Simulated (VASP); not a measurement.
Input of a VASP 6.6.1 run:

INCAR

```
SYSTEM = Ga4SbAs3
PREC = Accurate
ENCUT = 520
EDIFF = 1E-7
ISMEAR = 0
SIGMA = 0.1
LREAL = .False.
LASPH = .True.
NELM = 80
ALGO = Normal
ISIF = 2
LWAVE = .False.
LCHARG = .False.
GGA = PE
NBANDS = 46
```

File KPOINTS:

```
regular mesh
0
Gamma
  4 4 4
  0 0 0
```

POSCAR

```
Ga4SbAs3
1.0
    5.6030496300      0.0000000000      0.0000000000
    0.0000000000      5.6030496300      0.0000000000
    0.0000000000      0.0000000000      5.6030496300
Ga Sb As
4 1 3
Direct
    0.2500000000      0.7500000000      0.7500000000
    0.2500000000      0.2500000000      0.2500000000
    0.7500000000      0.7500000000      0.2500000000
    0.7500000000      0.2500000000      0.7500000000
    0.5000000000      0.5000000000      0.5000000000
    0.0000000000      0.5000000000      0.0000000000
    0.0000000000      0.0000000000      0.5000000000
    0.5000000000      0.0000000000      0.0000000000
```

Potentials or basis: VASP PAW PBE potentials, release 64 (Ga_d, Sb, As).

Command:

```console
$ cat potpaw_PBE.64/Ga_d/POTCAR potpaw_PBE.64/Sb/POTCAR potpaw_PBE.64/As/POTCAR > POTCAR
$ mpirun -np 1 vasp_std > vasp.out
```

**Question.** What does it give for the pressure?

**Answer.** 11.5 GPa.

**Question.** Predict the band gap on the k mesh.

**Answer.** 0.81 eV (least direct gap 0.87 eV).

Caveat: the cell stands under pressure; spin-orbit coupling is left out, which moves the levels of the heavy elements. A k mesh can miss the band edges.

Time and hardware: a run of the PBE single point behind this (8 atoms in its input) took 51 s (wall time) on one MPI rank of Intel Xeon 6975P-C (Granite Rapids). The host was shared, so the time is rough.
